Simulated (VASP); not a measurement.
# SmF in VASP: notebook

SmF is run at these levels: PBE; tasks: single point, relaxation of cell and atoms.

Everything below comes from runs of VASP 6.6.1. Logs are shortened: lines on timing, memory, paths and dates and some standing lists are left out, and cuts for length are marked.

## (1) The cell of the first run

The structure is hexagonal, space group P6mm (No. 183). The conventional cell has a = 3.107 Å, b = 3.107 Å, c = 4.708 Å, α = 90.00°, β = 90.00°, γ = 120.00°. Sm (site symmetry 6mm) has 2 F at 2.31 to 2.40 Å and 6 Sm at 3.11 Å within 3.2 Å. Within 3.2 Å of F (site symmetry 6mm) lie 2 Sm at 2.31 to 2.40 Å and 6 F at 3.11 Å.

The cell was generated, and may not be a known phase.

## (2) Single point, PBE

The input, INCAR:

```
SYSTEM = SmF
PREC = Accurate
ENCUT = 600
EDIFF = 1E-6
ISMEAR = 0
SIGMA = 0.1
LREAL = .FALSE.
LASPH = .TRUE.
NELM = 200
ALGO = Normal
ISIF = 2
LWAVE = .FALSE.
LCHARG = .TRUE.
GGA = PE
LELF = .TRUE.
LVHAR = .TRUE.
NBANDS = 16
GGA_COMPAT = .FALSE.
LMAXMIX = 6
```

The input, KPOINTS:

```
Automatic mesh
0
G
  6 6 4
  0 0 0
```

The input, POSCAR:

```
SmF
1.0
    3.1071711100      0.0000000000      0.0000000000
   -1.5535855500      2.6908891100      0.0000000000
    0.0000000000      0.0000000000      4.7078350300
Sm F
1 1
Direct
    0.0000000000      0.0000000000      0.8658300000
    0.0000000000      0.0000000000      0.3568737100
```

Potentials or basis: VASP PAW PBE potentials, release 64 (Sm_3, F), 4f in core.

The run is started by

```console
> cat potpaw_PBE.64/Sm_3/POTCAR potpaw_PBE.64/F/POTCAR > POTCAR
> mpirun -np 1 vasp_std > vasp.out
```

OUTCAR:

```text
SYSTEM = SmF
   PREC = Accurate
   ENCUT = 600
   EDIFF = 1E-6
   ISMEAR = 0
   LREAL = .FALSE.
   LASPH = .TRUE.
   NELM = 200
   ISIF = 2
   GGA = PE

 ion  position               nearest neighbor table
   1  0.000  0.000  0.866-   2 2.31   2 2.40
   2  0.000  0.000  0.357-   1 2.31   1 2.40

  LATTYP: Found a hexagonal cell.
 ALAT       =     3.1071711100
 C/A-ratio  =     1.5151515199

  Lattice vectors:

 A1 = (   3.1071711100,   0.0000000000,   0.0000000000)
 A2 = (  -1.5535855500,   2.6908891100,   0.0000000000)
 A3 = (   0.0000000000,   0.0000000000,   4.7078350300)

Analysis of symmetry for initial positions (statically):
=====================================================================
 Subroutine PRICEL returns:
 Original cell was already a primitive cell.

 Routine SETGRP: Setting up the symmetry group for a
 hexagonal supercell.

 Subroutine GETGRP returns: Found 12 space group operations
 (whereof 12 operations were pure point group operations)
 out of a pool of 24 trial point group operations.

The static configuration has the point symmetry C_6v.

Analysis of symmetry for dynamics (positions and initial velocities):
=====================================================================
 Subroutine PRICEL returns:
 Original cell was already a primitive cell.

 Routine SETGRP: Setting up the symmetry group for a
 hexagonal supercell.

 Subroutine GETGRP returns: Found 12 space group operations
 (whereof 12 operations were pure point group operations)
 out of a pool of 24 trial point group operations.

The dynamic configuration has the point symmetry C_6v.

 Subroutine INISYM returns: Found 12 space group operations
 (whereof 12 operations are pure point group operations),
 and found     1 'primitive' translations

----------------------------------------------------------------------------------------

                                     Primitive cell

  volume of cell :      39.3625

  direct lattice vectors                    reciprocal lattice vectors
     3.107171110  0.000000000  0.000000000     0.321836154  0.185812190  0.000000000
    -1.553585550  2.690889110  0.000000000     0.000000000  0.371624381  0.000000000
     0.000000000  0.000000000  4.707835030     0.000000000  0.000000000  0.212411861

  length of vectors
     3.107171110  3.107171103  4.707835030     0.371624380  0.371624381  0.212411861

  position of ions in fractional coordinates (direct lattice)
     0.000000000  0.000000000  0.865830000
     0.000000000  0.000000000  0.356873710

  ion indices of the primitive-cell ions
   primitive index   ion index
                 1           1
                 2           2

----------------------------------------------------------------------------------------

 KPOINTS: Automatic mesh

Automatic generation of k-mesh.
 Grid dimensions read from file:
 generate k-points for:    6    6    4

 Generating k-lattice:

  Cartesian coordinates                     Fractional coordinates (reciprocal lattice)
     0.053639359  0.030968698  0.000000000     0.166666667  0.000000000  0.000000000
     0.000000000  0.061937397  0.000000000     0.000000000  0.166666667  0.000000000
     0.000000000  0.000000000  0.053102965     0.000000000  0.000000000  0.250000000

  Length of vectors
     0.061937397  0.061937397  0.053102965

  Shift w.r.t. Gamma in fractional coordinates (k-lattice)
     0.000000000  0.000000000  0.000000000

 Subroutine IBZKPT returns following result:
 ===========================================

 Found     21 irreducible k-points:

 Following reciprocal coordinates:
            Coordinates               Weight
  0.000000  0.000000  0.000000      1.000000
  0.166667  0.000000  0.000000      6.000000
  0.333333 -0.000000  0.000000      6.000000
  0.500000  0.000000  0.000000      3.000000
  0.166667  0.166667  0.000000      6.000000
  0.333333  0.166667  0.000000     12.000000
[... 13 lines left out ...]
  0.333333  0.166667  0.500000     12.000000
  0.333333  0.333333  0.500000      2.000000
   k-points           NKPTS =     21   k-points in BZ     NKDIM =     21   number of bands    NBANDS=     16
   number of dos      NEDOS =    301   number of ions     NIONS =      2
   total plane-waves  NPLWV =  31360
   dimension x,y,z NGX =    28 NGY =   28 NGZ =   40
   dimension x,y,z NGXF=    56 NGYF=   56 NGZF=   80
   ions per type =               1   1
   NGX,Y,Z   is equivalent  to a cutoff of  14.98, 14.98, 14.13 a.u.
   NGXF,Y,Z  is equivalent  to a cutoff of  29.96, 29.96, 28.25 a.u.
 SYSTEM =  SmF
   PREC   = accura    normal or accurate (medium, high low for compatibility)
   ISTART =      0    job   : 0-new  1-cont  2-samecut
   ICHARG =      2    charge: 1-file 2-atom 10-const
   ISPIN  =      1    spin polarized calculation?
   LNONCOLLINEAR =      F non collinear calculations
   LSORBIT =      F    spin-orbit coupling
   LASPH  =      T    aspherical Exc in radial PAW
   ENCUT  =  600.0 eV  44.10 Ry    6.64 a.u.   6.21  6.21  9.40*2*pi/ulx,y,z
   NELM   =    200;   NELMIN=  2; NELMDL= -5     # of ELM steps
   EDIFF  = 0.1E-05   stopping-criterion for ELM
   LREAL  =      F    real-space projection
   EDIFFG = 0.1E-04   stopping-criterion for IOM
   NSW    =      0    number of steps for IOM
   IBRION =     -1    ionic relax: 0-MD 1-quasi-New 2-CG
   NFREE  =      0    steps in history (QN), initial steepest desc. (CG)
   ISIF   =      2    stress and relaxation
   ISYM   =      2    0-nonsym 1-usesym 2-fastsym
   POTIM  = 0.5000    time-step for ionic-motion
   TEBEG  =    0.0;   TEEND  =   0.0 temperature during run
   PSTRESS=    0.0 pullay stress
   NELECT =      18.0000    total number of electrons
   NUPDOWN=      -1.0000    fix difference up-down
   EMIN   =  10.00;   EMAX   =-10.00  energy-range for DOS
   EFERMI =   0.00;   METHOD = LEGACY
   ISMEAR =     0;   SIGMA  =   0.10  broadening in eV -4-tet -1-fermi 0-gaus
   EFERMI_NEDOS =   21; number of points for ismear=-14 and -15
   IALGO  =     38    algorithm
   IMIX   =      4    mixing-type and parameters
     AMIX     =   0.40;   BMIX     =  1.00
     AMIX_MAG =   1.60;   BMIX_MAG =  1.00
  volume/ion in A,a.u.               =      19.68       132.82
  Fermi-wavevector in a.u.,A,eV,Ry     =   1.261261  2.383437 21.643863  1.590779
  Thomas-Fermi vector in A             =   2.394729
   LORBIT       =      0    0 simple, 1 ext, 2 COOP (PROOUT), +10 PAW based schemes
   GGA     = PE    functional components
   LHFCALC =     F    Hartree Fock is set to
   AEXX    =    0.0000 exact exchange contribution
   IVDW    =     0    specifies the selected vdW correction
   LEPSILON=     F    determine dielectric tensor
   LRPA    =     F    only Hartree local field effects (RPA)
 non-spin polarized calculation
 Gauss-broadening in eV      SIGMA  =   0.10
  energy-cutoff  :      600.00
  volume of cell :       39.36
 maximum number of plane-waves:      1336
 NGX is ok and might be reduce to    28
   NGX = 13   NGY = 13   NGZ = 19

 number of electron      17.9999992 magnetization

 Free energy of the ion-electron system (eV)
  ---------------------------------------------------
  ext. energy  EPLUGINS =         0.00000000
  ---------------------------------------------------
  free energy    TOTEN  =       -10.05659956 eV

  energy without entropy =      -10.03571141  energy(sigma->0) =      -10.04615549

 E-fermi :   3.2936     XC(G=0):  -9.8679

 val. band max:        3.2859356796   @ k =   0.1667   0.1667   0.0000
 cond. band min:       3.3180376089   @ k =   0.1667   0.1667   0.0000
 fundamental gap:      0.0321019293
 Fermi energy:         3.2936074129

 k-point     1 :       0.0000    0.0000    0.0000
  band No.  band energies     occupation
      1     -38.0630      2.00000
      2     -20.8221      2.00000
      3     -17.6960      2.00000
      4     -16.2390      2.00000
      5     -16.2390      2.00000
      6      -2.1067      2.00000
[... 8 lines left out ...]
     15       9.2261      0.00000
     16      13.8941      0.00000

 k-point     2 :       0.1667    0.0000    0.0000
  band No.  band energies     occupation
      1     -37.9731      2.00000
      2     -20.7756      2.00000
      3     -17.5936      2.00000
      4     -16.9304      2.00000
      5     -16.3889      2.00000
      6      -2.0607      2.00000
[... 8 lines left out ...]
     15      12.5306      0.00000
     16      14.6885      0.00000

 k-point     3 :       0.3333   -0.0000    0.0000
  band No.  band energies     occupation
      1     -37.7874      2.00000
      2     -20.6808      2.00000
      3     -18.1372      2.00000
      4     -17.3801      2.00000
      5     -16.6722      2.00000
      6      -2.3661      2.00000
[... 8 lines left out ...]
     15      13.5934      0.00000
     16      15.0246      0.00000

 k-point     4 :       0.5000    0.0000    0.0000
  band No.  band energies     occupation
      1     -37.6912      2.00000
      2     -20.6324      2.00000
      3     -18.6788      2.00000
      4     -17.2688      2.00000
      5     -16.8066      2.00000
      6      -2.6543      2.00000
[... 8 lines left out ...]
     15      13.3166      0.00000
     16      14.4710      0.00000
[... 267 lines left out ...]
 k-point    19 :       0.1667    0.1667    0.5000
  band No.  band energies     occupation
      1     -37.8300      2.00000
      2     -21.1614      2.00000
      3     -17.7261      2.00000
      4     -16.7485      2.00000
      5     -16.5694      2.00000
      6      -3.4952      2.00000
[... 8 lines left out ...]
     15      11.5789      0.00000
     16      15.5180      0.00000

 k-point    20 :       0.3333    0.1667    0.5000
  band No.  band energies     occupation
      1     -37.6870      2.00000
      2     -21.0665      2.00000
      3     -18.3916      2.00000
      4     -17.1771      2.00000
      5     -16.4394      2.00000
      6      -3.3419      2.00000
[... 8 lines left out ...]
     15      12.9862      0.00000
     16      15.5994      0.00000

 k-point    21 :       0.3333    0.3333    0.5000
  band No.  band energies     occupation
      1     -37.6387      2.00000
      2     -21.0349      2.00000
      3     -17.9982      2.00000
      4     -17.9982      2.00000
      5     -16.3952      2.00000
      6      -3.2912      2.00000
[... 8 lines left out ...]
     15      14.8157      0.00000
     16      14.8157      0.00000

------------------------ aborting loop because EDIFF is reached ----------------------------------------

  FORCE on cell =-STRESS in cart. coord.  units (eV):
  Direction    XX          YY          ZZ          XY          YZ          ZX
  --------------------------------------------------------------------------------------
  -------------------------------------------------------------------------------------
  Total        5.0894614      5.0894613     -4.0275402      0.0000000      0.0000000      0.0000000
  in kB      207.1572781    207.1572773   -163.9337079      0.0000004      0.0000000      0.0000000
  external PRESSURE =      83.4602825 kB  Pullay stress =       0.0000000 kB

 VOLUME and BASIS-vectors are now :
 -----------------------------------------------------------------------------
  energy-cutoff  :      600.00
  volume of cell :       39.36
      direct lattice vectors                 reciprocal lattice vectors
     3.107171110  0.000000000  0.000000000     0.321836154  0.185812190  0.000000000
    -1.553585550  2.690889110  0.000000000     0.000000000  0.371624381  0.000000000
     0.000000000  0.000000000  4.707835030     0.000000000  0.000000000  0.212411861

 POSITION                                       TOTAL-FORCE (eV/Angst)
 -----------------------------------------------------------------------------------
      0.00000      0.00000      4.07618         0.000000     -0.000000     -0.149836
      0.00000      0.00000      1.68010        -0.000000      0.000000      0.149836
 -----------------------------------------------------------------------------------
    total drift:                                0.000000      0.000000      0.000225

  FREE ENERGIE OF THE ION-ELECTRON SYSTEM (eV)
  ---------------------------------------------------
  free  energy   TOTEN  =       -10.0565995597 eV

  energy  without entropy=      -10.0357114105  energy(sigma->0) =      -10.04615549
```

Run time: 16 s. Hardware: 1 thread of Intel Xeon Platinum 8259CL at 2.50GHz (Skylake/Cascade Lake), shared host; peak memory 0.19 GiB.

What came out:

| Quantity | Value |
| --- | --- |
| Free energy | -10.0566 eV |
| Pressure | 8.3 GPa |
| Largest force | 0.150 eV/Å |
| Band gap on the k mesh | zero (bands 9 and 10 overlap by 2.16 eV) |

Forces in eV/Å, atoms in the order of the input:
```
Sm   0.000  0.000 -0.150
F    0.000  0.000  0.150
```

Levels at points of the mesh, in eV from the Fermi level:
| k point | band 6 | band 7 | band 8 | band 9 | band 10 | band 11 | band 12 | band 13 |
| --- | --- | --- | --- | --- | --- | --- | --- | --- |
| (0.00, 0.00, 0.00) | -5.40 | -4.58 | -4.58 | -3.05 | 1.87 | 1.87 | 2.46 | 5.89 |
| (0.50, 0.00, 0.00) | -5.95 | -5.20 | -4.83 | -2.39 | -0.58 | 4.41 | 5.35 | 5.71 |
| (0.00, 0.00, 0.50) | -7.04 | -4.68 | -4.68 | -2.86 | 1.90 | 1.90 | 2.96 | 6.32 |
| (0.50, 0.00, 0.50) | -6.63 | -6.39 | -4.98 | -2.32 | 0.53 | 4.97 | 5.66 | 7.43 |

Caveat: the k points lie up to 0.39 Å⁻¹ apart, too coarse for converged energies and pressures of a metal; spin-orbit coupling is left out, which moves the levels of the heavy elements; the 4f electrons are frozen in the core, so they carry no moment and show no levels; the run has no spin polarisation. Spin polarisation is off, so any magnetic state and its effect on volume and gap are missing.

## (3) Single point, PBE

This run uses another cell than the first one, of 26.78 Å³/atom.

The input, INCAR:

```
SYSTEM = SmF
PREC = Accurate ; ENCUT = 600
EDIFF = 1E-6 ; ISMEAR = 0
SIGMA = 0.1 ; LREAL = .False.
LASPH = .True. ; NELM = 200
ALGO = Normal ; ISIF = 2
LWAVE = .False. ; LCHARG = .False.
GGA = PE ; NBANDS = 16
GGA_COMPAT = .False. ; LMAXMIX = 6
```

The input, KPOINTS:

```
Automatic mesh
0
Gamma
  6 6 4
  0 0 0
```

The input, POSCAR:

```
SmF
1.0
    3.7208114076     -0.0000000035      0.0000000000
   -1.8604057008      3.2223172034      0.0000000000
    0.0000000000      0.0000000000      4.4675871640
Sm F
1 1
Direct
    0.0000000000      0.0000000000      0.8613519948
    0.0000000000      0.0000000000      0.3613517152
```

Potentials or basis: VASP PAW PBE potentials, release 64 (Sm_3, F), 4f in core.

The run is started by

```console
> cat potpaw_PBE.64/Sm_3/POTCAR potpaw_PBE.64/F/POTCAR > POTCAR
> mpirun -np 1 vasp_std > vasp.out
```

It took 17 s on 1 thread of Intel Xeon Platinum 8259CL at 2.50GHz (Skylake/Cascade Lake), shared host; peak memory 0.19 GiB.

The run converged. Its results:

```yaml
Free_energy: -11.1928 eV
Pressure: 0.8 GPa
Band_gap_on_the_k_mesh: zero (bands 9 and 10 overlap by 0.49 eV)
```

Stress tensor (GPa, compression positive):
```
0.36 0.00 0.00
0.00 0.36 0.00
0.00 0.00 1.60
```

Levels at points of the mesh, in eV from the Fermi level:
```
           k point  band 6  band 7  band 8  band 9  band 10  band 11  band 12  band 13
(0.00, 0.00, 0.00)   -6.40   -6.40   -6.30   -3.41     1.15     1.15     2.96     3.32
(0.50, 0.00, 0.00)   -6.89   -6.49   -6.27   -1.64     0.42     1.97     2.70     4.66
(0.00, 0.00, 0.50)   -8.39   -6.64   -6.64   -2.90     1.26     1.26     1.31     4.18
(0.50, 0.00, 0.50)   -8.32   -7.28   -6.76   -1.38     1.06     2.47     3.54     4.69
```

Caveat: spin-orbit coupling is left out, which moves the levels of the heavy elements; the 4f electrons are frozen in the core, so they carry no moment and show no levels; the run has no spin polarisation. Spin polarisation is off, so any magnetic state and its effect on volume and gap are missing.

## (4) Relaxation of cell and atoms, PBE

The input, INCAR:

```
SYSTEM = SmF
PREC     = Accurate       ! precision mode
ENCUT    = 600            ! plane-wave cutoff, eV
EDIFF    = 1E-7           ! SCF threshold, eV
ISMEAR   = 0              ! smearing method
SIGMA    = 0.1            ! smearing width, eV
LREAL    = .False.        ! projectors in reciprocal space
LASPH    = .True.         ! aspherical terms in the spheres
NELM     = 200            ! most SCF steps
ALGO     = Normal         ! electronic algorithm
ISIF     = 3              ! what is computed and relaxed
LWAVE    = .False.        ! write WAVECAR
LCHARG   = .False.        ! write CHGCAR
GGA      = PE             ! functional
IBRION   = 2              ! ionic algorithm
NSW      = 90             ! ionic steps
EDIFFG   = -0.04          ! ionic threshold
GGA_COMPAT= .False.      
NELMIN   = 4            
LMAXMIX  = 6              ! l up to which the mixer works
```

KPOINTS is that of step 3.

The input, POSCAR:

```
SmF
1.0
    3.1071711100      0.0000000000      0.0000000000
   -1.5535855500      2.6908891100      0.0000000000
    0.0000000000      0.0000000000      4.7078350300
Sm F
1 1
Direct
    0.0000000000      0.0000000000      0.8658300000
    0.0000000000      0.0000000000      0.3568737100
```

The run is started by

```console
> cat potpaw_PBE.64/Sm_3/POTCAR potpaw_PBE.64/F/POTCAR > POTCAR
> mpirun -np 1 vasp_std > vasp.out
```

Run time: 86 s. Hardware: 1 thread of Intel Xeon Platinum 8259CL at 2.50GHz (Skylake/Cascade Lake), shared host; peak memory 0.19 GiB.

The run converged. Its results:

```yaml
Free_energy: -11.1579 eV
Relaxed_volume: 26.42 Å³/atom
Relaxed_cell: a = 3.686 Å, b = 3.686 Å, c = 4.490 Å, α = 90.00°, β = 90.00°, γ = 120.00°
Space_group_after_relaxing_to_0.1_Å: P6/mmm (No. 191)
Energy_gained_by_relaxing: 550.6 meV/atom
Ionic_steps: 9
Pressure_after_relaxing: 0.0 GPa
Largest_force_after_relaxing: 0.008 eV/Å
Band_gap_on_the_k_mesh: zero (bands 9 and 10 overlap by 0.51 eV)
```

Forces on the atoms (eV/Å):
```
Sm   0.000  0.000  0.008
F    0.000  0.000 -0.008
```

Stress tensor (GPa, compression positive):
```
 0.00  0.00  0.00
 0.00  0.00  0.00
 0.00  0.00 -0.08
```

The path:
```tsv
step	energy change (eV)	largest force (eV/Å)	pressure (GPa)	volume (Å³)
1	0.0000	0.1497	8.34	39.36
2	-0.8022	0.5139	13.46	44.80
3	-0.8307	0.4779	12.42	44.25
4	-0.9972	0.1331	-5.03	59.43
5	-1.1004	0.0420	0.15	52.99
6	-1.1003	0.0369	0.33	52.81
7	-1.1007	0.0094	0.08	52.49
8	-1.1012	0.0100	0.19	52.63
9	-1.1013	0.0082	-0.03	52.84
```

Final structure:
```cif
data_structure
_symmetry_space_group_name_H-M 'P 1'
_symmetry_Int_Tables_number 1
_cell_length_a 3.6861
_cell_length_b 3.6861
_cell_length_c 4.4904
_cell_angle_alpha 90.000
_cell_angle_beta 90.000
_cell_angle_gamma 120.000
_cell_volume 52.84
loop_
_atom_site_label
_atom_site_type_symbol
_atom_site_fract_x
_atom_site_fract_y
_atom_site_fract_z
_atom_site_occupancy
Sm1 Sm 0.00000 0.00000 0.86125 1
F1 F 0.00000 0.00000 0.36145 1
```

Levels at points of the mesh, in eV from the Fermi level:
| k point | band 5 | band 6 | band 7 | band 8 | band 9 | band 10 | band 11 | band 12 | band 13 |
| --- | --- | --- | --- | --- | --- | --- | --- | --- | --- |
| (0.00, 0.00, 0.00) | -21.06 | -6.30 | -6.30 | -6.27 | -3.41 | 1.19 | 1.19 | 2.90 | 3.42 |
| (0.50, 0.00, 0.00) | -21.19 | -6.82 | -6.40 | -6.24 | -1.66 | 0.37 | 2.10 | 2.77 | 4.75 |
| (0.00, 0.00, 0.50) | -20.41 | -8.30 | -6.52 | -6.52 | -2.93 | 1.28 | 1.28 | 1.37 | 4.24 |
| (0.50, 0.00, 0.50) | -20.36 | -8.22 | -7.20 | -6.65 | -1.43 | 1.04 | 2.57 | 3.58 | 4.85 |

Caveat: the k points lie up to 0.35 Å⁻¹ apart in the final cell, too coarse for converged energies and pressures of a metal; the volume moved by over 15 % at a fixed basis, so the end points are rough; spin-orbit coupling is left out, which moves the levels of the heavy elements; the 4f electrons are frozen in the core, so they carry no moment and show no levels; the run has no spin polarisation. Spin polarisation is off, so any magnetic state and its effect on volume and gap are missing.

(Continued in part 2 of 2.)

The gap in the log of VASP goes by the Fermi energy; the results here count the filled bands.